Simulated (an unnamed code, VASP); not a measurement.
Two plane-wave programs on FeCo

```
CELL_PARAMETERS angstrom
2.85700 0.00000 0.00000
0.00000 2.85700 0.00000
0.00000 0.00000 2.85700
ATOMIC_POSITIONS crystal
Fe 0.50000 0.50000 0.50000
Co 0.00000 0.00000 0.00000
```

Alike in both runs: task relaxation of cell and atoms; functional PBE; k mesh 14 × 14 × 14; occupations gaussian, width 0.1 eV; collinear spin.

```csv
,VASP,unnamed code
version,VASP 6.6.1,unnamed code
potentials or method,"VASP PAW PBE potentials, release 64 (Fe, Co)","scalar-relativistic, plane waves, PAW"
plane-wave cutoff (eV),600,420
valence electrons in the cell,17,33
```

|  | VASP | unnamed code | unnamed code less VASP |
| --- | --- | --- | --- |
| gap on the k mesh at the Fermi level, each at its own relaxed structure (eV) | none | none | - |
| net moment per atom (μB) | 2.26 | 2.27 | +0.005 |
| size of the moment on the site where the two differ most (μB) | 1.76 | 1.83 | +0.069 |
| relaxed volume (Å³/atom) | 11.48 | 11.51 | +0.031 |
| relaxed length of the cell vector where the two differ most in proportion (Å) | 2.842 | 2.845 | +0.0026 |

Site moments also hang on the region over which each program counts them. A gap of «none» marks a metal or a gap that the smearing closes. VASP's potentials hold 17 valence electrons a cell and the unnamed code's 33, so a difference there can come from the potentials and not from the codes.

How long it took:

- unnamed code: 17 s of wall time on 2 threads of an Intel Xeon 6975P-C (Granite Rapids), started by `dft run input.yaml --threads 2 --pin off --max-ram 5120MiB --backend cpu --events-out ev --progress --plain --runs-dir out`.

Each run was timed once on a host shared with other jobs, which can slow it. The unnamed code's time covers its whole relaxation, of 4 steps. The unnamed code was a development build. These times show the scale of the cost.
